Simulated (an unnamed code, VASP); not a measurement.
# TiGe4: VASP beside the unnamed code

INCAR

```
SYSTEM = TiGe4
PREC = Accurate
ENCUT = 600
EDIFF = 1E-7
ISMEAR = 0
SIGMA = 0.1
LREAL = .FALSE.
LASPH = .TRUE.
NELM = 100
ALGO = Normal
ISIF = 3
LWAVE = .FALSE.
LCHARG = .FALSE.
GGA = PE
IBRION = 2
NSW = 100
EDIFFG = -0.01
```

File KPOINTS:

```
regular mesh
0
G
  8 8 8
  0 0 0
```

Contents of POSCAR:

```
TiGe4
1.0
    4.7862712765      0.0000000000      0.0000000000
    0.0000000000      4.7862712765      0.0000000000
    0.0000000000      0.0000000000      4.7862712765
Ti Ge
1 4
Direct
    0.0000000000      0.0000000000      0.0000000000
    0.3069719086      0.3069719086      0.3069719086
    0.6930280914      0.6930280914      0.3069719086
    0.3069719086      0.6930280914      0.6930280914
    0.6930280914      0.3069719086      0.6930280914
```

Input for the unnamed code:

```yaml
crystal:
  lattice:
    - [4.7862712765, 0.0, 0.0]
    - [0.0, 4.7862712765, 0.0]
    - [0.0, 0.0, 4.7862712765]
  atoms:
    - { symbol: Ti, position: [0.0, 0.0, 0.0] }
    - { symbol: Ge, position: [0.3069719086, 0.3069719086, 0.3069719086] }
    - { symbol: Ge, position: [0.6930280914, 0.6930280914, 0.3069719086] }
    - { symbol: Ge, position: [0.3069719086, 0.6930280914, 0.6930280914] }
    - { symbol: Ge, position: [0.6930280914, 0.3069719086, 0.6930280914] }
basis:
  ecutwfc: 420
kpoints:
  mp_grid: { grid: [8, 8, 8] }
hamiltonian:
  xc: pbe
scf:
  occupations: { method: gaussian, width: 0.1 }
output:
  forces: true
  stress: true
  eigenvalues: true
relax:
  adjacent_minimum: "off"
  f_tol: 0.01
  max_steps: 80
  cell: { stress_tol: 0.05 }
```

Change from the starting cell: species swapped into the SnI4 type (P-43m, No. 215).

Alike in both runs: task relaxation of cell and atoms; functional PBE; k mesh 8 × 8 × 8; occupations gaussian, width 0.1 eV; no spin polarisation.

```csv
,VASP,unnamed code
version,VASP 6.6.1,unnamed code
potentials or method,"VASP PAW PBE potentials, release 64 (Ti_sv, Ge_d)","scalar-relativistic, plane waves, PAW"
plane-wave cutoff (eV),600,420
valence electrons in the cell,68,68
```

|  | VASP | unnamed code | unnamed code less VASP |
| --- | --- | --- | --- |
| gap on the k mesh at the Fermi level, each at its own relaxed structure (eV) | none | none | - |
| relaxed volume (Å³/atom) | 21.90 | 21.91 | +0.012 |
| relaxed length of the cell vector where the two differ most in proportion (Å) | 4.784 | 4.785 | +0.0009 |

A gap of «none» marks a metal or a gap that the smearing closes.

Cost of the runs:

|  | VASP | unnamed code |
| --- | --- | --- |
| wall time | not given | 84 s |
| run on | 1 core | 1 thread |
| processor | Intel Xeon 6975P-C (Granite Rapids) | Intel Xeon at 2.5 GHz (Skylake/Cascade Lake) |
| launch command | `mpirun -np 1 vasp_std > vasp.out` | `dft run input.yaml --threads 1 --pin off --max-ram 2560MiB --backend cpu --events-out ev --progress --plain --runs-dir out` |

Each run was timed once on a shared host, so it is rough. The unnamed code's time covers its whole relaxation, of 3 steps. The unnamed code was a development build.
